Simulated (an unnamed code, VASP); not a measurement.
TiAl in VASP and in the unnamed code

```
Ti Al
1.0
     2.86860    0.00000    0.00000
    -1.43430    2.48428    0.00000
     0.00000    0.00000    4.70338
Ti Al
1 1
Direct
  0.00000 0.00000 0.00000
  0.33333 0.66667 0.50000
```

Change from the starting cell: strain +0.0150 x Voigt [0, 0, 1, 0, 0, 0], atoms carried along.

Alike in both runs: task single point; functional r2SCAN; k mesh 24 × 24 × 14; occupations gaussian, width 0.15 eV; no spin polarisation.

|  | VASP | unnamed code |
| --- | --- | --- |
| version | VASP 6.6.1 | unnamed code |
| potentials or method | VASP PAW PBE potentials, release 64 (Ti_sv, Al) | scalar-relativistic, plane waves, PAW |
| plane-wave cutoff (eV) | 520 | 500 |
| valence electrons in the cell | 15 | 15 |

|  | VASP | unnamed code | unnamed code less VASP |
| --- | --- | --- | --- |
| gap on the k mesh at the Fermi level (eV) | none | none | - |
| pressure (GPa) | -1.7 | -1.8 | -0.09 |
| traceless stress, the component that is largest in VASP (GPa) | -1.79 | -1.80 | -0.007 |

VASP's potentials were made for PBE, not for r2SCAN. A gap of «none» marks a metal or a gap that the smearing closes. The functional is the same, so the differences come from potentials, cutoffs and numerics.

Run times:

|  | VASP | unnamed code |
| --- | --- | --- |
| wall time | not given | 97 s |
| run on | 1 core | 1 thread |
| processor | Intel Xeon 8259CL | Intel Xeon at 2.5 GHz (Skylake/Cascade Lake) |
| launch command | `mpirun -np 1 vasp_std > vasp.out` | `dft run input.yaml --threads 1 --pin off --max-ram 2560MiB --backend cpu --events-out ev --progress --plain --runs-dir out` |

Each run was timed once on a shared host, so it is rough. A run may also have computed things that aren't shown. The unnamed code was a development build.
